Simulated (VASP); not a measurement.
# AlP (R3m) in VASP: a series of runs, part 2 of 2

VASP 6.6.1. Earlier steps stand in the parts before.

### Step 4. Single point, LDA (atom 1 moved by [-0.01, -0.01, -0.01] A)

The input, INCAR:

```
  ALGO = Normal
  EDIFF = 1E-6
  ENCUT = 500
  GGA = CA
  GGA_COMPAT = False
  ISIF = 2
  ISMEAR = 0
  LASPH = True
  LCHARG = True
  LELF = True
  LREAL = False
  LVHAR = True
  LWAVE = False
  NBANDS = 11
  NELM = 120
  PREC = Accurate
  SIGMA = 0.01
```

The input, KPOINTS:

```
k-points
0
Gamma
  8 8 8
```

The input, POSCAR:

```
AlP
1.0
    0.0000000000      2.7169259382      2.7169259382
    2.7169259382      0.0000000000      2.7169259382
    2.7169259382      2.7169259382      0.0000000000
Al P
1 1
Direct
   -0.0018403152     -0.0018403152     -0.0018403152
    0.7500000000      0.7500000000      0.7500000000
```

Potentials or basis: VASP PAW LDA potentials, release 64 (Al, P).

On the command line:

```console
$ cat potpaw_LDA.64/Al/POTCAR potpaw_LDA.64/P/POTCAR > POTCAR
$ mpirun -np 1 vasp_std > vasp.out
```

OUTCAR:

```text
EDIFF = 1E-6
   ENCUT = 500
   GGA = CA
   ISIF = 2
   ISMEAR = 0
   LASPH = True
   LREAL = False
   NELM = 120
   PREC = Accurate

 ion  position               nearest neighbor table
   1  0.998  0.998  0.998-   2 2.34   2 2.36   2 2.36   2 2.36
   2  0.750  0.750  0.750-   1 2.34   1 2.36   1 2.36   1 2.36

  LATTYP: Found a face centered cubic cell.
 ALAT       =     5.4338518764

  Lattice vectors:

 A1 = (   0.0000000000,   2.7169259382,   2.7169259382)
 A2 = (   2.7169259382,   0.0000000000,   2.7169259382)
[... 512 lines left out ...]
      6       9.6360      0.00000
      7       9.7813      0.00000
      8      11.3155      0.00000
      9      12.1643      0.00000
     10      14.9432      0.00000
     11      15.9363      0.00000

 [... further k-points ...]
[... 5 lines left out ...]
  --------------------------------------------------------------------------------------
  -------------------------------------------------------------------------------------
  Total        0.0167738      0.0167738      0.0167738      0.0890071      0.0890071      0.0890071
  in kB        0.6700060      0.6700060      0.6700060      3.5552635      3.5552635      3.5552635
  external PRESSURE =       0.6700060 kB  Pullay stress =       0.0000000 kB

 VOLUME and BASIS-vectors are now :
 -----------------------------------------------------------------------------
  energy-cutoff  :      500.00
  volume of cell :       40.11
      direct lattice vectors                 reciprocal lattice vectors
     0.000000000  2.716925938  2.716925938    -0.184031516  0.184031516  0.184031516
     2.716925938  0.000000000  2.716925938     0.184031516 -0.184031516  0.184031516
     2.716925938  2.716925938  0.000000000     0.184031516  0.184031516 -0.184031516

 POSITION                                       TOTAL-FORCE (eV/Angst)
 -----------------------------------------------------------------------------------
      5.42385      5.42385      5.42385         0.106212      0.106212      0.106212
      4.07539      4.07539      4.07539        -0.106212     -0.106212     -0.106212
 -----------------------------------------------------------------------------------
    total drift:                                0.000007      0.000007      0.000007

  FREE ENERGIE OF THE ION-ELECTRON SYSTEM (eV)
  ---------------------------------------------------
  free  energy   TOTEN  =       -11.4106704082 eV

  energy  without entropy=      -11.4106704082  energy(sigma->0) =      -11.41067041
```

Wall time 19 s (1 thread of Intel Xeon 8259CL, shared host); peak memory 0.15 GiB.

What came out:

| Item | Value |
| --- | --- |
| Free energy | -11.4107 eV |
| Pressure | 0.1 GPa |
| Largest force | 0.184 eV/Å |
| Band gap on the k mesh | 1.39 eV (least direct gap 3.21 eV) |

Forces on the atoms (eV/Å):
```
Al   0.106  0.106  0.106
P   -0.106 -0.106 -0.106
```

Stress tensor (GPa, compression positive):
```
0.07 0.36 0.36
0.36 0.07 0.36
0.36 0.36 0.07
```

Caveat: the cell differs from its parent crystal (atom 1 moved by [-0.01, -0.01, -0.01] A). A k mesh can miss the band edges.

### Step 5. Single point, LDA (equal xy, yz and zx engineering shears of -0.5 %)

The input, INCAR:

```
  PREC = Accurate
  ENCUT = 500
  EDIFF = 1E-6
  ISMEAR = 0
  SIGMA = 0.01
  LREAL = False
  LASPH = True
  NELM = 120
  ALGO = Normal
  ISIF = 2
  LWAVE = False
  LCHARG = True
  LELF = True
  LVHAR = True
  NBANDS = 11
  GGA_COMPAT = False
```

The input, KPOINTS:

```
Automatic mesh
0
Gamma
  8 8 8
```

The input, POSCAR:

```
AlP
1.0
   -0.0135846297      2.7101336234      2.7101336234
    2.7101336234     -0.0135846297      2.7101336234
    2.7101336234      2.7101336234     -0.0135846297
Al P
1 1
Direct
    0.0003893486      0.0003893486      0.0003893486
    0.7496106514      0.7496106514      0.7496106514
```

Potentials or basis: VASP PAW LDA potentials, release 64 (Al, P).

On the command line:

```console
$ cat potpaw_LDA.64/Al/POTCAR potpaw_LDA.64/P/POTCAR > POTCAR
$ mpirun -np 1 vasp_std > vasp.out
```

OUTCAR:

```text
PREC = Accurate
   ENCUT = 500
   EDIFF = 1E-6
   ISMEAR = 0
   LREAL = False
   LASPH = True
   NELM = 120
   ISIF = 2

 ion  position               nearest neighbor table
   1  0.000  0.000  0.000-   2 2.35   2 2.35   2 2.35   2 2.35
   2  0.750  0.750  0.750-   1 2.35   1 2.35   1 2.35   1 2.35

  LATTYP: Found a trigonal (rhomboedric) cell.
 ALAT       =     3.8327318006
 COS(alpha) =     0.4949812504

  Lattice vectors:

 A1 = (  -0.0135846297,   2.7101336234,   2.7101336234)
 A2 = (   2.7101336234,  -0.0135846297,   2.7101336234)
 A3 = (   2.7101336234,   2.7101336234,  -0.0135846297)

Analysis of symmetry for initial positions (statically):
=====================================================================
 Subroutine PRICEL returns:
 Original cell was already a primitive cell.

 Routine SETGRP: Setting up the symmetry group for a
 trigonal (rhombohedral) supercell.

 Subroutine GETGRP returns: Found  6 space group operations
 (whereof  6 operations were pure point group operations)
 out of a pool of 12 trial point group operations.

The static configuration has the point symmetry C_3v.

Analysis of symmetry for dynamics (positions and initial velocities):
=====================================================================
 Subroutine PRICEL returns:
 Original cell was already a primitive cell.

 Routine SETGRP: Setting up the symmetry group for a
 trigonal (rhombohedral) supercell.

 Subroutine GETGRP returns: Found  6 space group operations
 (whereof  6 operations were pure point group operations)
 out of a pool of 12 trial point group operations.

The dynamic configuration has the point symmetry C_3v.

 Subroutine INISYM returns: Found  6 space group operations
 (whereof  6 operations are pure point group operations),
 and found     1 'primitive' translations

----------------------------------------------------------------------------------------

[... 114 lines left out ...]
  Fermi-wavevector in a.u.,A,eV,Ry     =   0.956503  1.807529 12.447947  0.914898
  Thomas-Fermi vector in A             =   2.085437
   LORBIT       =      0    0 simple, 1 ext, 2 COOP (PROOUT), +10 PAW based schemes
   GGA     = CA    functional components
   LHFCALC =     F    Hartree Fock is set to
   AEXX    =    0.0000 exact exchange contribution
   IVDW    =     0    specifies the selected vdW correction
   LEPSILON=     F    determine dielectric tensor
   LRPA    =     F    only Hartree local field effects (RPA)
 non-spin polarized calculation
 Gauss-broadening in eV      SIGMA  =   0.01
  energy-cutoff  :      500.00
  volume of cell :       40.11
 maximum number of plane-waves:      1036
   NGX = 13   NGY = 13   NGZ = 13

 number of electron       8.0000000 magnetization

 Free energy of the ion-electron system (eV)
  ---------------------------------------------------
  ext. energy  EPLUGINS =         0.00000000
  ---------------------------------------------------
  free energy    TOTEN  =       -11.41167366 eV

  energy without entropy =      -11.41167366  energy(sigma->0) =      -11.41167366

 E-fermi :   4.6742     XC(G=0):  -9.5038

 val. band max:        4.6266265015   @ k =   0.0000   0.0000   0.0000
 cond. band min:       5.9961948365   @ k =   0.5000   0.5000  -0.0000
 fundamental gap:      1.3695683350
 Fermi energy:         4.6741714163

 k-point     1 :       0.0000    0.0000    0.0000
  band No.  band energies     occupation
      1      -7.0046      2.00000
      2       4.5628      2.00000
      3       4.5628      2.00000
      4       4.6266      2.00000
      5       7.8209      0.00000
      6       9.0452      0.00000
      7       9.0452      0.00000
      8       9.1442      0.00000
      9      13.4134      0.00000
     10      13.4134      0.00000
     11      14.6699      0.00000
[... 309 lines left out ...]
 k-point    24 :       0.3750    0.1250    0.1250
  band No.  band energies     occupation
      1      -5.9723      2.00000
      2       0.7427      2.00000
      3       2.9881      2.00000
      4       4.1176      2.00000
      5       8.4582      0.00000
      6       9.6310      0.00000
      7       9.8113      0.00000
      8      11.2530      0.00000
      9      12.0932      0.00000
     10      15.0236      0.00000
     11      16.0028      0.00000

 [... further k-points ...]
[... 5 lines left out ...]
  --------------------------------------------------------------------------------------
  -------------------------------------------------------------------------------------
  Total        0.0142488      0.0142488      0.0142488      0.0773864      0.0773864      0.0773864
  in kB        0.5691591      0.5691591      0.5691591      3.0911491      3.0911491      3.0911491
  external PRESSURE =       0.5691591 kB  Pullay stress =       0.0000000 kB

 VOLUME and BASIS-vectors are now :
 -----------------------------------------------------------------------------
  energy-cutoff  :      500.00
  volume of cell :       40.11
      direct lattice vectors                 reciprocal lattice vectors
    -0.013584630  2.710133623  2.710133623    -0.183111347  0.184033822  0.184033822
     2.710133623 -0.013584630  2.710133623     0.184033822 -0.183111347  0.184033822
     2.710133623  2.710133623 -0.013584630     0.184033822  0.184033822 -0.183111347

 POSITION                                       TOTAL-FORCE (eV/Angst)
 -----------------------------------------------------------------------------------
      0.00211      0.00211      0.00211         0.000416      0.000416      0.000416
      4.05291      4.05291      4.05291        -0.000416     -0.000416     -0.000416
 -----------------------------------------------------------------------------------
    total drift:                                0.000006      0.000006      0.000006

  FREE ENERGIE OF THE ION-ELECTRON SYSTEM (eV)
  ---------------------------------------------------
  free  energy   TOTEN  =       -11.4116736619 eV

  energy  without entropy=      -11.4116736619  energy(sigma->0) =      -11.41167366
```

OSZICAR:

```text
N       E                     dE             d eps       ncg     rms          rms(c)
DAV:   1     0.100826005794E+02    0.10083E+02   -0.29903E+03  1438   0.535E+02
DAV:   2    -0.109721349423E+02   -0.21055E+02   -0.20104E+02  1813   0.897E+01
DAV:   3    -0.118423458543E+02   -0.87021E+00   -0.86848E+00  1809   0.174E+01
DAV:   4    -0.118494271164E+02   -0.70813E-02   -0.70808E-02  1698   0.190E+00
DAV:   5    -0.118495179952E+02   -0.90879E-04   -0.90878E-04  1840   0.206E-01    0.470E+00
DAV:   6    -0.114826843171E+02    0.36683E+00   -0.69345E-01  1645   0.306E+00    0.293E+00
DAV:   7    -0.114168715341E+02    0.65813E-01   -0.22761E-01  1743   0.188E+00    0.145E+00
DAV:   8    -0.114118287548E+02    0.50428E-02   -0.17421E-02  1658   0.612E-01    0.182E-01
DAV:   9    -0.114116591471E+02    0.16961E-03   -0.12168E-03  1646   0.176E-01    0.571E-02
DAV:  10    -0.114116708848E+02   -0.11738E-04   -0.41987E-05  1734   0.338E-02    0.207E-02
DAV:  11    -0.114116739705E+02   -0.30857E-05   -0.69252E-06  1649   0.141E-02    0.149E-02
DAV:  12    -0.114116736619E+02    0.30852E-06   -0.11982E-06  1003   0.469E-03
   1 F= -.11411674E+02 E0= -.11411674E+02  d E =-.167821E-14
```

stdout:

```text
POSCAR found type information on POSCAR AlP
 POSCAR found :  2 types and       2 ions
 scaLAPACK will be used
 LDA part: xc-table for (Slater(with rela. corr.)+CA(PZ))
 , standard interpolation
 POSCAR, INCAR and KPOINTS ok, starting setup
 FFT: planning ... GRIDC
 FFT: planning ... GRID_SOFT
 FFT: planning ... GRID
 WAVECAR not read
 entering main loop
```

It took 20 s on 1 thread of Intel Xeon 8259CL, shared host; peak memory 0.15 GiB.

What came out:

```yaml
Free_energy: -11.4117 eV
Pressure: 0.1 GPa
Band_gap_on_the_k_mesh: 1.37 eV (least direct gap 3.19 eV)
```

Caveat: the cell differs from its parent crystal (equal xy, yz and zx engineering shears of -0.5 %). A k mesh can miss the band edges.

### Step 6. Single point, LDA (equal xy, yz and zx engineering shears of +0.5 %)

The input, INCAR:

```
SYSTEM = AlP
PREC = Accurate
ENCUT = 500
EDIFF = 1E-6
ISMEAR = 0
SIGMA = 0.01
LREAL = .FALSE.
LASPH = .TRUE.
NELM = 120
ALGO = Normal
ISIF = 2
LWAVE = .FALSE.
LCHARG = .FALSE.
NBANDS = 11
GGA_COMPAT = .FALSE.
```

The input, KPOINTS:

```
Automatic mesh
0
G
  8 8 8
  0 0 0
```

The input, POSCAR:

```
AlP
1.0
    0.0135846297      2.7237182531      2.7237182531
    2.7237182531      0.0135846297      2.7237182531
    2.7237182531      2.7237182531      0.0135846297
Al P
1 1
Direct
   -0.0003815040     -0.0003815040     -0.0003815040
    0.7503815040      0.7503815040      0.7503815040
```

Potentials or basis: VASP PAW LDA potentials, release 64 (Al, P).

On the command line:

```console
$ cat potpaw_LDA.64/Al/POTCAR potpaw_LDA.64/P/POTCAR > POTCAR
$ mpirun -np 1 vasp_std > vasp.out
```

It took 18 s on 1 thread of Intel Xeon 8259CL, shared host; peak memory 0.15 GiB.

Results (log left out):

| Property | Result |
| --- | --- |
| Free energy | -11.4117 eV |
| Pressure | 0.1 GPa |
| Band gap on the k mesh | 1.39 eV (least direct gap 3.21 eV) |

Stress tensor (GPa, compression positive):
```
 0.06 -0.31 -0.31
-0.31  0.06 -0.31
-0.31 -0.31  0.06
```

Levels at points of the mesh, in eV from the valence-band top:
```csv
k point,band 2,band 3,band 4,band 5,band 6,band 7
"(0.00, 0.00, 0.00)",-0.06,0.00,0.00,3.21,4.41,4.50
"(0.50, 0.00, 0.00)",-5.66,-0.83,-0.79,2.68,4.68,4.72
"(0.50, 0.50, 0.00)",-5.42,-2.20,-2.14,1.39,2.31,10.98
"(0.50, 0.50, 0.50)",-5.69,-0.76,-0.76,2.76,4.75,4.75
```

Caveat: the cell differs from its parent crystal (equal xy, yz and zx engineering shears of +0.5 %).

### Step 7. Summary

| cell | gap on the mesh (eV) | pressure (GPa) | largest force (eV/Å) |
| --- | --- | --- | --- |
| a = 3.852 Å, angles 59.7°, 2 atoms, atomic positions A | 1.39 | 0.1 | - |
| a = 3.842 Å, angles 60.0°, 2 atoms, atomic positions B | 1.36 | 0.1 | 0.17 |
| a = 3.842 Å, angles 60.0°, 2 atoms, atomic positions C | 1.39 | 0.1 | 0.18 |
| a = 3.833 Å, angles 60.3°, 2 atoms, atomic positions D | 1.37 | 0.1 | - |

Alike in all rows: task single point; level LDA; potentials or basis VASP PAW LDA potentials, release 64 (Al, P); no spin polarisation; k mesh 8 × 8 × 8; cutoff (eV) 500; smearing gaussian 0.01 eV.

Absolute energies hang on the potentials; compare differences alone.
